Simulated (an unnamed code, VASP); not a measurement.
## C in VASP and in the unnamed code

```
CELL_PARAMETERS angstrom
2.55030 0.00000 0.00000
-1.27515 2.20862 0.00000
0.00000 0.00000 12.29180
ATOMIC_POSITIONS crystal
C 0.00000 0.00000 0.18686
C 0.00000 0.00000 0.68686
C 0.00000 0.00000 0.31314
C 0.00000 0.00000 0.81314
C 0.33333 0.66667 0.52077
C 0.66667 0.33333 0.02077
C 0.33333 0.66667 0.97923
C 0.66667 0.33333 0.47923
C 0.33333 0.66667 0.64506
C 0.66667 0.33333 0.14506
C 0.33333 0.66667 0.85494
C 0.66667 0.33333 0.35494
```

Alike in both runs: task single point; functional LDA; k mesh 12 × 12 × 2; occupations gaussian, width 0.05 eV; no spin polarisation.

```csv
,VASP,unnamed code
version,VASP 6.6.1,unnamed code
potentials or method,"VASP PAW LDA potentials, release 64 (C), cutoff 520 eV","scalar-relativistic, plane waves, PAW"
valence electrons in the cell,48,48
```

|  | VASP | unnamed code | unnamed code less VASP |
| --- | --- | --- | --- |
| gap on the k mesh at the Fermi level (eV) | 4.18 | 4.19 | +0.011 |
| least direct gap on the mesh (eV) | 5.04 | 5.04 | +0.002 |
| pressure (GPa) | -18.0 | -19.5 | -1.46 |
| traceless stress, the component that is largest in VASP (GPa) | 17.55 | 17.46 | -0.089 |
| rms of the force components (eV/Å) | 0.048 | 0.045 | -0.0035 |

LDA's correlation is that of Perdew and Zunger in VASP and of Perdew and Wang (1992) in the unnamed code. Atom by atom the forces differ by 0.004 eV/Å (rms over components).

How long it took:

|  | VASP | unnamed code |
| --- | --- | --- |
| wall time | not given | 7.5 s |
| run on | 1 core | 2 threads |
| processor | Intel Xeon 6975P-C (Granite Rapids) | Arm Neoverse N1 |
| launch command | `mpirun -np 1 vasp_std > vasp.out` | `dft run input.yaml --threads 2 --pin off --max-ram 4096MiB --backend cpu --events-out ev --progress --plain --runs-dir out` |

Each run was timed once on a shared host, so it is rough. A run may also have computed things that aren't shown. The unnamed code was a development build. These times show the scale of the cost.
